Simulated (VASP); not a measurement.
A run of VASP 6.6.1 is set up as follows.

Contents of INCAR:

```
PREC = Accurate
ENCUT = 500
EDIFF = 1E-6
ISMEAR = 0
SIGMA = 0.02
LREAL = False
LASPH = True
NELM = 120
ALGO = Normal
ISIF = 2
LWAVE = False
LCHARG = False
NBANDS = 11
GGA_COMPAT = False
```

The input KPOINTS:

```
Automatic mesh
0
Gamma
  8 8 8
```

File POSCAR:

```
BAs
1.0
    0.0000000000      2.3896479835      2.3517921739
    2.3896479835      0.0000000000      2.3517921739
    2.3896479835      2.3896479835      0.0000000000
B As
1 1
Direct
    0.0000000000      0.0000000000      0.0000000000
    0.2500000000      0.2500000000      0.2500000000
```

Potentials or basis: VASP PAW LDA potentials, release 64 (B, As).

The run is started by

```bash
$ cat potpaw_LDA.64/B/POTCAR potpaw_LDA.64/As/POTCAR > POTCAR
$ mpirun -np 1 vasp_std > vasp.out
```

Problem. Estimate the band gap on the k mesh.

Solution. 0.88 eV (least direct gap 3.10 eV).

Problem. What does it give for the pressure?

Solution. -1.1 GPa.

Stress tensor (GPa, compression positive):
```
-2.16  0.00  0.00
 0.00 -2.16  0.00
 0.00  0.00  1.11
```

Caveat: the cell differs from its parent crystal (strained cell). A k mesh can miss the band edges.

Timing: the LDA single point behind this (2 atoms in its input) needed 22 s on one MPI rank of Intel Xeon 8259CL. The host was shared with other jobs.
